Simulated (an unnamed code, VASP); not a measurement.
## Two plane-wave programs on GaN

```
CELL_PARAMETERS angstrom
0.00000 2.10321 2.07118
2.10321 0.00000 2.07118
2.10321 2.10321 0.00000
ATOMIC_POSITIONS crystal
Ga 0.00000 0.00000 0.00000
N 0.50000 0.50000 0.50000
```

Change from the starting cell: strain -0.015 along x and y, -0.030 along z, atoms carried along.

Alike in both runs: task single point; functional LDA; k mesh 14 × 14 × 14; occupations gaussian, width 0.03 eV; no spin polarisation.

|  | VASP | unnamed code |
| --- | --- | --- |
| version | VASP 6.6.1 | unnamed code |
| potentials or method | VASP PAW LDA potentials, release 64 (Ga_d, N_h) | scalar-relativistic, plane waves, PAW |
| plane-wave cutoff (eV) | 1330 | 420 |
| valence electrons in the cell | 18 | 18 |

|  | VASP | unnamed code | unnamed code less VASP |
| --- | --- | --- | --- |
| gap on the k mesh at the Fermi level (eV) | 0.49 | 0.47 | -0.021 |
| least direct gap on the mesh (eV) | 3.17 | 3.14 | -0.032 |
| pressure (GPa) | 0.7 | -0.6 | -1.32 |
| traceless stress, the component that is largest in VASP (GPa) | 2.18 | 2.08 | -0.096 |

LDA's correlation is that of Perdew and Zunger in VASP and of Perdew and Wang (1992) in the unnamed code.
